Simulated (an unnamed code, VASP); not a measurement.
**One calculation of PbS, two programs**

```
Pb S
1.0
     3.24135    0.00000    0.00000
    -1.62068    2.80709    0.00000
     0.00000    0.00000    5.18687
Pb S
1 1
Direct
  0.00000 0.00000 0.50000
  0.66667 0.33333 0.00000
```

Change from the starting cell: species swapped into the AgAu type (P-6m2, No. 187).

Alike in both runs: task relaxation of cell and atoms; functional PBE; k mesh 18 × 18 × 12; occupations gaussian, width 0.1 eV; no spin polarisation.

```csv
,VASP,unnamed code
version,VASP 6.6.1,unnamed code
potentials or method,"VASP PAW PBE potentials, release 64 (Pb_d, S), cutoff 600 eV","scalar-relativistic, plane waves, PAW"
valence electrons in the cell,20,20
```

|  | VASP | unnamed code | unnamed code less VASP |
| --- | --- | --- | --- |
| gap on the k mesh at the Fermi level, each at its own relaxed structure (eV) | none | none | - |
| relaxed volume (Å³/atom) | 27.36 | 27.42 | +0.060 |
| relaxed length of the cell vector where the two differ most in proportion (Å) | 4.082 | 4.088 | +0.0062 |

A gap of «none» marks a metal or a gap that the smearing closes.

Spin-orbit coupling is off throughout. Noted on VASP's run: the volume moved by over 15 %.

Cost of the runs:

|  | VASP | unnamed code |
| --- | --- | --- |
| wall time | not given | 226 s |
| run on | 1 core | 1 thread |
| processor | Intel Xeon Platinum 8259CL (Skylake/Cascade Lake) | Arm Neoverse V2 |
| launch command | `mpirun -np 1 vasp_std > vasp.out` | `dft run input.yaml --threads 1 --pin off --max-ram 2048MiB --backend cpu --events-out ev --progress --plain --runs-dir out` |

Each time is that of a single run on a host shared with other jobs, which can slow it. The unnamed code's time covers its whole relaxation, of 13 steps. The unnamed code was a development build.
